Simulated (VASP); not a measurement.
## Ru: single point with HSE06

Ru:

```
CELL_PARAMETERS angstrom
2.70580 0.00000 0.00000
-1.35290 2.34329 0.00000
0.00000 0.00000 4.28190
ATOMIC_POSITIONS crystal
Ru 0.66667 0.33333 0.75000
Ru 0.33333 0.66667 0.25000
```

* Program: VASP 6.6.1
* Task: single point
* Functional: HSE06
* Potentials or basis: VASP PAW PBE potentials, release 64 (Ru_pv)
* Cutoff: 400 eV
* k mesh: 6 × 6 × 4
* Occupations: fermi-dirac, width 0.05 eV
* Spin: no spin polarisation

```yaml
Pressure: -9.1 GPa
Band_gap_on_the_k_mesh: zero (bands 14 and 15 overlap by 3.59 eV)
```

Stress tensor (GPa, compression positive):
```
 -6.72   0.00   0.00
  0.00  -6.72   0.00
  0.00   0.00 -13.85
```

Levels at points of the mesh, in eV from the Fermi level:
| k point | band 11 | band 12 | band 13 | band 14 | band 15 | band 16 | band 17 | band 18 |
| --- | --- | --- | --- | --- | --- | --- | --- | --- |
| (0.00, 0.00, 0.00) | -3.16 | -2.65 | -2.65 | -2.10 | -2.10 | 1.10 | 1.19 | 1.19 |
| (0.50, 0.00, 0.00) | -2.77 | -2.29 | -2.08 | 1.49 | 1.94 | 1.97 | 4.46 | 6.69 |
| (0.00, 0.00, 0.50) | -3.64 | -3.64 | -3.39 | -3.39 | 0.39 | 0.39 | 0.39 | 0.39 |
| (0.50, 0.00, 0.50) | -1.63 | -1.63 | 0.30 | 0.30 | 1.77 | 1.77 | 3.61 | 3.61 |

It took 75 min on 1 thread of Intel Xeon 8259CL, on a shared host, peak memory 0.24 GiB.

Caveat: the k points lie up to 0.45 Å⁻¹ apart, too coarse for converged energies and pressures of a metal; the PAW data sets were made with another functional, which shifts forces and pressure a little.
